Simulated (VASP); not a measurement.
# Mg8HO8 (a cell with a defect) in VASP: further runs, part 2 of 2

VASP 6.6.1. Earlier steps stand in the parts before.

## Step 3: Relaxation of the atoms, PBE

Input file INCAR:

```
SYSTEM = Mg8HO8
ALGO = Normal ; EDIFF = 1E-6
EDIFFG = -0.03 ; ENCUT = 520
GGA = PE ; IBRION = 2
ISIF = 2 ; ISMEAR = 0
LASPH = .TRUE. ; LCHARG = .FALSE.
LREAL = Auto ; LWAVE = .FALSE.
NELECT = 64.0 ; NELM = 60
NSW = 80 ; PREC = Accurate
SIGMA = 0.02
```

Input file KPOINTS:

```
k-points
0
G
  3 3 3
  0 0 0
```

Input file POSCAR:

```
Mg8HO8
1.0
    0.0000000000      4.2202000000      4.2202000000
    4.2202000000      0.0000000000      4.2202000000
    4.2202000000      4.2202000000      0.0000000000
Mg O H
8 8 1
Direct
    0.0000000000      0.0000000000      0.0000000000
    0.0000000000      0.0000000000      0.5000000000
    0.0000000000      0.5000000000      0.0000000000
    0.0000000000      0.5000000000      0.5000000000
    0.5000000000      0.0000000000      0.0000000000
    0.5000000000      0.0000000000      0.5000000000
    0.5000000000      0.5000000000      0.0000000000
    0.5000000000      0.5000000000      0.5000000000
    0.2500000000      0.2500000000      0.2500000000
    0.2500000000      0.2500000000      0.7500000000
    0.2500000000      0.7500000000      0.2500000000
    0.2500000000      0.7500000000      0.7500000000
    0.7500000000      0.2500000000      0.2500000000
    0.7500000000      0.2500000000      0.7500000000
    0.7500000000      0.7500000000      0.2500000000
    0.7500000000      0.7500000000      0.7500000000
    0.3848757200     -0.1248762100      0.3664858000
```

Potentials or basis: VASP PAW PBE potentials, release 64 (Mg, O, H).

The run is started by

```sh
$ cat potpaw_PBE.64/Mg/POTCAR potpaw_PBE.64/O/POTCAR potpaw_PBE.64/H/POTCAR > POTCAR
$ mpirun -np 1 vasp_std > vasp.out
```

OUTCAR:

```text
SYSTEM = Mg8HO8
   EDIFF = 1E-6
   EDIFFG = -0.03
   ENCUT = 520
   GGA = PE
   IBRION = 2
   ISIF = 2
   ISMEAR = 0
   LASPH = .TRUE.
   LREAL = Auto
   NELECT = 64.0
   NELM = 60
   NSW = 80
   PREC = Accurate

 ion  position               nearest neighbor table
   1  0.000  0.000  0.000-  10 2.11  11 2.11  12 2.11  13 2.11  14 2.11  15 2.11   2 2.98   3 2.98
                             5 2.98   2 2.98   4 2.98   6 2.98   3 2.98   4 2.98   7 2.98   5 2.98
   2  0.000  0.000  0.500-  17 1.88  11 2.11  12 2.11  13 2.11  14 2.11  16 2.11   9 2.11   4 2.98
                             6 2.98   1 2.98   1 2.98   3 2.98   5 2.98   3 2.98   4 2.98   8 2.98
   3  0.000  0.500  0.000-   9 2.11  10 2.11  12 2.11  13 2.11  15 2.11  16 2.11   1 2.98   4 2.98
                             7 2.98   2 2.98   4 2.98   8 2.98   1 2.98   2 2.98   5 2.98   5 2.98
   4  0.000  0.500  0.500-   9 2.11  10 2.11  11 2.11  14 2.11  15 2.11  16 2.11   2 2.98   3 2.98
                             8 2.98   1 2.98   3 2.98   7 2.98   1 2.98   2 2.98   6 2.98   6 2.98
   5  0.500  0.000  0.000-  17 1.79  10 2.11  11 2.11  14 2.11  15 2.11  16 2.11   9 2.11   6 2.98
                             7 2.98   1 2.98   2 2.98   6 2.98   8 2.98   3 2.98   7 2.98   8 2.98
[... 376 lines left out ...]

------------------------ aborting loop because EDIFF is reached ----------------------------------------
[... 97 lines left out ...]
--------------------------------------- Ionic step       36  -------------------------------------------

 number of electron      64.0000000 magnetization

 Free energy of the ion-electron system (eV)
  ---------------------------------------------------
  ext. energy  EPLUGINS =         0.00000000
  ---------------------------------------------------
  free energy    TOTEN  =      -102.23682629 eV

  energy without entropy =     -102.23682629  energy(sigma->0) =     -102.23682629

 E-fermi :   3.4010     XC(G=0): -11.0274

 val. band max:        3.2649685203   @ k =   0.0000   0.0000   0.0000
 cond. band min:       7.4419149607   @ k =   0.0000   0.0000   0.0000
 fundamental gap:      4.1769464405
 Fermi energy:         3.4010325995

 k-point     1 :       0.0000    0.0000    0.0000
  band No.  band energies     occupation
      1     -16.6053      2.00000
      2     -13.7659      2.00000
      3     -12.8737      2.00000
      4     -12.5083      2.00000
      5     -12.5006      2.00000
      6     -12.4969      2.00000
[... 649 lines left out ...]
  FREE ENERGIE OF THE ION-ELECTRON SYSTEM (eV)
  ---------------------------------------------------
  free  energy   TOTEN  =      -102.2368262852 eV

  energy  without entropy=     -102.2368262852  energy(sigma->0) =     -102.23682629

 reached required accuracy - stopping structural energy minimisation
```

Run time: 39 min. Hardware: 1 thread of Intel Xeon 6975P-C (Granite Rapids), shared host; peak memory 0.34 GiB.

What came out:

* Free energy: -102.2368 eV
* Largest force after relaxing: 0.027 eV/Å

Forces in eV/Å, atoms in the order of the input:
```
Mg  -0.007 -0.006 -0.008
Mg   0.003  0.017 -0.002
Mg   0.007 -0.005  0.011
Mg   0.003 -0.004  0.001
Mg  -0.004 -0.006  0.007
Mg  -0.006  0.004 -0.006
Mg  -0.017  0.003  0.021
Mg   0.004  0.012  0.002
O    0.002  0.002 -0.003
O   -0.003  0.006  0.003
O    0.005  0.004  0.000
O    0.011 -0.007 -0.013
O   -0.002 -0.008  0.005
O    0.012 -0.007  0.001
O   -0.013  0.013  0.011
O    0.005 -0.010 -0.010
H    0.002 -0.007 -0.021
```

Final structure:
```
CELL_PARAMETERS angstrom
0.00000 4.22020 4.22020
4.22020 0.00000 4.22020
4.22020 4.22020 0.00000
ATOMIC_POSITIONS crystal
Mg 0.99098 0.01058 0.99903
Mg 0.99660 0.00135 0.50059
Mg 0.99090 0.49928 0.99906
Mg 0.99077 0.49941 0.51024
Mg 0.48323 0.01944 0.97760
Mg 0.48308 0.02002 0.51958
Mg 0.49090 0.50296 0.00283
Mg 0.48302 0.47833 0.51894
O 0.24657 0.24858 0.25211
O 0.23145 0.25642 0.75593
O 0.24629 0.75260 0.25192
O 0.24714 0.75267 0.74764
O 0.74029 0.25207 0.25548
O 0.74058 0.25188 0.75166
O 0.74236 0.75273 0.25210
O 0.74067 0.75559 0.75173
H 0.54005 0.82121 0.32004
```

Levels at points of the mesh, in eV from the Fermi level:
```tsv
k point	band 29	band 30	band 31	band 32	band 33	band 34	band 35	band 36
(0.00, 0.00, 0.00)	-0.52	-0.19	-0.14	-0.14	4.04	6.30	7.66	7.83
```

Caveat: the k points lie up to 0.43 Å⁻¹ apart; the cell carries a net charge on a neutralising background, which shifts energy and pressure; the cell is charged against a uniform background, so pressure and absolute levels hang on convention.
